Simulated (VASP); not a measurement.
Here is a VASP 6.6.1 calculation.

The input INCAR:

```
  PREC = Accurate
  ENCUT = 600
  EDIFF = 1E-6
  ISMEAR = 1
  SIGMA = 0.01
  LREAL = F
  LASPH = T
  NELM = 120
  ALGO = Normal
  ISIF = 2
  LWAVE = F
  LCHARG = T
  GGA = CA
  LELF = T
  LVHAR = T
  NBANDS = 16
  GGA_COMPAT = F
```

Contents of KPOINTS:

```
regular mesh
0
Gamma
  4 4 2
```

File POSCAR:

```
MgAl2C2
1.0
    3.3770000000      0.0000000000      0.0000000000
   -1.6885000000      2.9245677900      0.0000000000
    0.0000000000      0.0000000000      5.8170000000
Mg Al C
1 2 2
Direct
   -0.0016877278     -0.0024100432     -0.0045042823
    0.3281800196      0.6714528953      0.3430597878
    0.6731689866      0.3304775191      0.6606185083
    0.3353729873      0.6661116898      0.7160203767
    0.6650118826      0.3344287801      0.2848311321
```

Potentials or basis: VASP PAW LDA potentials, release 64 (Mg, Al, C).

Launch:

```sh
$ cat potpaw_LDA.64/Mg/POTCAR potpaw_LDA.64/Al/POTCAR potpaw_LDA.64/C/POTCAR > POTCAR
$ mpirun -np 1 vasp_std > vasp.out
```

Task: What does it give for the band gap on the k mesh?

Result: 2.05 eV (least direct gap 2.98 eV).

Task: Estimate the largest force.

Result: 1.385 eV/Å.

Stress tensor (GPa, compression positive):
```
-2.43  0.70 -0.15
 0.70 -1.72  0.03
-0.15  0.03 -3.82
```

Caveat: the k points lie up to 0.54 Å⁻¹ apart; forces of over 1 eV/Å act on the atoms, so gaps and moduli don't describe the material at rest. A k mesh can miss the band edges.

Cost: the LDA single point behind this (5 atoms in its input) took 20 s on one MPI rank of Intel Xeon 8259CL. The host was shared, so the time is rough.
